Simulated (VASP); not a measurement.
Runs of VASP 6.6.1 on Te2Mo. The cell holds a slab with vacuum, 3 atoms: a = 3.561 Å, b = 3.561 Å, c = 31.534 Å, α = 90.00°, β = 90.00°, γ = 120.00°. 

```tsv
k mesh	smearing	gap on the mesh (eV)	largest force (eV/Å)
6 × 6 × 1	fermi-dirac 0.05 eV	1.04	0.25
5 × 5 × 1	gaussian 0.01 eV	1.45	0.24
4 × 4 × 1	gaussian 0.01 eV	1.70	0.25
6 × 6 × 1, shifted	gaussian 0.01 eV	(a)	0.24
6 × 6 × 1	fermi-dirac 0.2 eV	(b)	0.26
```

Alike in all rows: task single point; level PBE; potentials or basis VASP PAW PBE potentials, release 64 (Mo_sv, Te); no spin polarisation; cell as given; cutoff (eV) 400.

Question: Fill in the values left out.

Answer: (a) 1.35; (b) 1.05.

Caveats: some runs use coarse meshes; spin-orbit coupling is left out, which moves the levels of the heavy elements.

A k mesh can miss the band edges, and the runs leave out spin-orbit coupling on Mo, Te.

Timing: 5 timed runs behind this (PBE single point; inputs of 3 atoms) took 37 s to 5.1 min of wall time each (median 57 s), on one MPI rank of Intel Xeon 8481C. Launch command: `mpirun -np 1 vasp_std > vasp.out`. The hosts were shared, so the times are rough.
